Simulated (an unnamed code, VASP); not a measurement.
## Two plane-wave programs on Mg3Si2N

INCAR

```
SYSTEM = Mg3Si2N
ALGO = Normal
EDIFF = 1E-6
EDIFFG = -0.01
ENCUT = 600
GGA = PE
IBRION = 2
ISIF = 3
ISMEAR = 0
LASPH = .True.
LCHARG = .False.
LREAL = .False.
LWAVE = .False.
NELM = 80
NSW = 100
PREC = Accurate
SIGMA = 0.1
```

The input KPOINTS:

```
k-points
0
Gamma
  12 12 4
  0 0 0
```

The input POSCAR:

```
Mg3Si2N
1.0
    3.0353965157      0.0000000000      0.0000000000
    0.0000000000      3.0353965157      0.0000000000
    0.0000000000      0.0000000000     10.7282214775
Mg Si N
3 2 1
Direct
    0.5000000000      0.5000000000      0.0000000000
    0.0000000000      0.5000000000      0.3887592572
    0.5000000000      0.0000000000      0.6112407428
    0.0000000000      0.5000000000      0.7868459643
    0.5000000000      0.0000000000      0.2131540357
    0.0000000000      0.0000000000      0.0000000000
```

Input for the unnamed code:

```yaml
crystal:
  lattice:
    - [3.0353965157, 0.0, 0.0]
    - [0.0, 3.0353965157, 0.0]
    - [0.0, 0.0, 10.7282214775]
  atoms:
    - { symbol: Mg, position: [0.5, 0.5, 0.0] }
    - { symbol: Mg, position: [0.0, 0.5, 0.3887592572] }
    - { symbol: Mg, position: [0.5, 0.0, 0.6112407428] }
    - { symbol: Si, position: [0.0, 0.5, 0.7868459643] }
    - { symbol: Si, position: [0.5, 0.0, 0.2131540357] }
    - { symbol: "N", position: [0.0, 0.0, 0.0] }
basis:
  ecutwfc: 420
kpoints:
  mp_grid: { grid: [12, 12, 4] }
hamiltonian:
  xc: pbe
scf:
  occupations: { method: gaussian, width: 0.1 }
output:
  forces: true
  stress: true
  eigenvalues: true
  write_density: true
  write_potential: true
  elf: true
  volumetric_format: npy
relax:
  adjacent_minimum: "off"
  f_tol: 0.01
  max_steps: 80
  cell: { stress_tol: 0.05 }
```

Change from the starting cell: species swapped into the Hf2CuSb3 type (P-4m2, No. 115).

Alike in both runs: task relaxation of cell and atoms; functional PBE; k mesh 12 × 12 × 4; occupations gaussian, width 0.1 eV; no spin polarisation.

|  | VASP | unnamed code |
| --- | --- | --- |
| version | VASP 6.6.1 | unnamed code |
| potentials or method | VASP PAW PBE potentials, release 64 (Mg, Si, N) | scalar-relativistic, plane waves, PAW |
| plane-wave cutoff (eV) | 600 | 420 |
| valence electrons in the cell | 19 | 43 |

```tsv
	VASP	unnamed code	unnamed code less VASP
gap on the k mesh at the Fermi level, each at its own relaxed structure (eV)	none	none	-
relaxed volume (Å³/atom)	16.24	16.30	+0.057
relaxed length of the cell vector where the two differ most in proportion (Å)	10.741	10.760	+0.0187
```

A gap of «none» marks a metal or a gap that the smearing closes. VASP's potentials hold 19 valence electrons a cell and the unnamed code's 43, so a difference there can come from the potentials and not from the codes.

Time and hardware:

- unnamed code: 174 s of wall time on 1 thread of an Intel Xeon at 2.5 GHz (Skylake/Cascade Lake), started by `dft run input.yaml --threads 1 --pin off --max-ram 2560MiB --backend cpu --events-out ev --progress --plain --runs-dir out`.

Each time is that of a single run on a shared host, so it is rough. The unnamed code's time covers its whole relaxation, of 5 steps. The unnamed code was a development build. These times show the scale of the cost.
